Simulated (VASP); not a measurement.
**AlAs: single point with PBE+D3(BJ)**

AlAs, a slab with vacuum:

```
Al As
1.0
     4.03816    0.00000    0.00000
    -2.01908    3.49715    0.00000
     0.00000    0.00000   18.41728
Al As
2 2
Direct
  0.33333 0.66667 0.26924
  0.66667 0.77778 0.51784
  0.66667 0.33333 0.24434
  0.33333 0.11111 0.49294
```

This cell differs from its parent crystal: layers slid over each other.

```json
{
 "Program": "VASP 6.6.1",
 "Task": "single point",
 "Functional": "PBE",
 "Dispersion": "D3(BJ)",
 "Potentials or basis": "VASP PAW PBE potentials, release 64 (Al, As)",
 "Cutoff": "400 eV",
 "k mesh": "9 × 9 × 1",
 "Occupations": "gaussian, width 0.05 eV",
 "Spin": "no spin polarisation"
}
```

```json
{"Largest force": "0.096 eV/Å", "Band gap on the k mesh": "0.97 eV (least direct gap 1.24 eV)", "Dispersion energy per atom": "-0.168 eV"}
```

Forces in eV/Å, atoms in the order of the input:
```
Al  -0.016 -0.003  0.086
Al   0.017  0.009 -0.017
As   0.029  0.023  0.018
As  -0.030 -0.028 -0.087
```

Levels at points of the mesh, in eV from the valence-band top:
```csv
k point,band 4,band 5,band 6,band 7,band 8,band 9,band 10,band 11,band 12,band 13
"(0.00, 0.00, 0.00)",-1.97,-1.35,-1.35,-0.56,-0.56,0.97,1.86,2.94,3.95,3.96
```

It took 3.6 min on 1 thread of Intel Xeon 8481C, on a shared host, peak memory 0.35 GiB.

Caveat: the cell differs from its parent crystal (layers slid over each other).
